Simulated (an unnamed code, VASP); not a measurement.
# SiRu: VASP beside the unnamed code

Contents of POSCAR:

```
SiRu
1.0
    2.9161240700      0.0000000000      0.0000000000
    0.0000000000      2.9161240700      0.0000000000
    0.0000000000      0.0000000000      2.9161240700
Ru Si
1 1
Direct
    0.0000000000      0.0000000000      0.0000000000
    0.5000000000      0.5000000000      0.5000000000
```

INCAR.step1

```
SYSTEM = SiRu
PREC = Accurate ; ENCUT = 550
ISMEAR = -5 ; SIGMA = 0.1
LREAL = .FALSE. ; LASPH = .TRUE.
NELM = 200 ; LMAXMIX = 4
LDAU = .TRUE. ; LDAUTYPE = 2
LDAUL = 2 -1 ; LDAUU = 4 0
LDAUJ = 0 0 ; NBANDS = 16
GGA = PE ; ALGO = Normal
EDIFF = 1E-5 ; LWAVE = .TRUE.
LCHARG = .FALSE. ; GGA_COMPAT = .FALSE.
```

Contents of INCAR.step2:

```
SYSTEM = SiRu
PREC = Accurate ; ENCUT = 550
EDIFF = 1E-6 ; ISMEAR = -5
SIGMA = 0.1 ; LREAL = .FALSE.
LASPH = .TRUE. ; NELM = 200
ALGO = Normal ; ISIF = 2
LWAVE = .FALSE. ; LCHARG = .FALSE.
LMAXMIX = 4 ; LDAU = .TRUE.
LDAUTYPE = 2 ; LDAUL = 2 -1
LDAUU = 4 0 ; LDAUJ = 0 0
LDAUPRINT = 1 ; METAGGA = R2SCAN
LMIXTAU = .TRUE. ; IVDW = 12
VDW_S6 = 1.0 ; VDW_S8 = 0.78981345
VDW_A1 = 0.49484001 ; VDW_A2 = 5.73083694
NBANDS = 16 ; ISTART = 1
GGA_COMPAT = .FALSE.
```

KPOINTS

```
regular mesh
0
G
  9 9 9
  0 0 0
```

File input.yaml:

```yaml
crystal:
  lattice:
    - [2.91612407, 0.0, 0.0]
    - [0.0, 2.91612407, 0.0]
    - [0.0, 0.0, 2.91612407]
  atoms:
    - { symbol: Ru, position: [0.0, 0.0, 0.0] }
    - { symbol: Si, position: [0.5, 0.5, 0.5] }
hamiltonian:
  xc: r2scan
  pseudopotentials: { kind: nc, source: spms }
  dispersion: d3bj
  hubbard:
    sites: [{ species: Ru, l: d, u_eff: 4.0 }]
    projectors: ortho-atomic
kpoints:
  mp_grid: { grid: [9, 9, 9] }
scf:
  occupations: { method: tetrahedron }
  n_extra_bands: 6
output:
  forces: true
  stress: true
  dos: { projected: true, de: 0.05, nscf_kmesh: { grid: [14, 14, 14] } }
```

Alike in both runs: functional r2SCAN; dispersion D3(BJ); k mesh 9 × 9 × 9; occupations tetrahedron; no spin polarisation; Hubbard terms Ru d U = 4.0 eV.

|  | VASP | unnamed code |
| --- | --- | --- |
| version | VASP 6.6.1 | unnamed code |
| potentials or method | VASP PAW PBE potentials, release 64 (Ru_pv, Si) | SPMS NC |
| plane-wave cutoff (eV) | 550 | 653 |
| valence electrons in the cell | 18 | 20 |
| task | single point | projected density of states |

The unnamed code gave:

```
gap on the k mesh at the Fermi level (eV) : none
pressure (GPa)                            : -7.1
```

Problem. What did VASP give for the same quantities?

Solution. gap on the k mesh at the Fermi level (eV): none; pressure (GPa): -8.0.

VASP's potentials were made for PBE, not for r2SCAN. The programs project onto different local orbitals, so the same U acts differently, and such runs can settle in different states. A gap of «none» marks a metal or a gap that the smearing closes. VASP's potentials hold 18 valence electrons a cell and the unnamed code's 20, so a difference there can come from the potentials and not from the codes.

Noted on the unnamed code's run: the meta-GGA runs on potentials made for a GGA.

Cost of the runs:

|  | VASP | unnamed code |
| --- | --- | --- |
| wall time | not given | 4.4 s |
| run on | 1 core | 2 threads |
| processor | AMD EPYC 9R45 (Zen 5) | Arm Neoverse V1 |
| launch command | `mpirun -np 1 vasp_std > vasp.out` | `dft run input.yaml --threads 2 --pin off --max-ram 5120MiB --backend cpu --events-out ev --progress --plain --runs-dir out` |

Each run was timed once on a shared host, so it is rough. A run may also have computed things that aren't shown. The unnamed code was a development build.
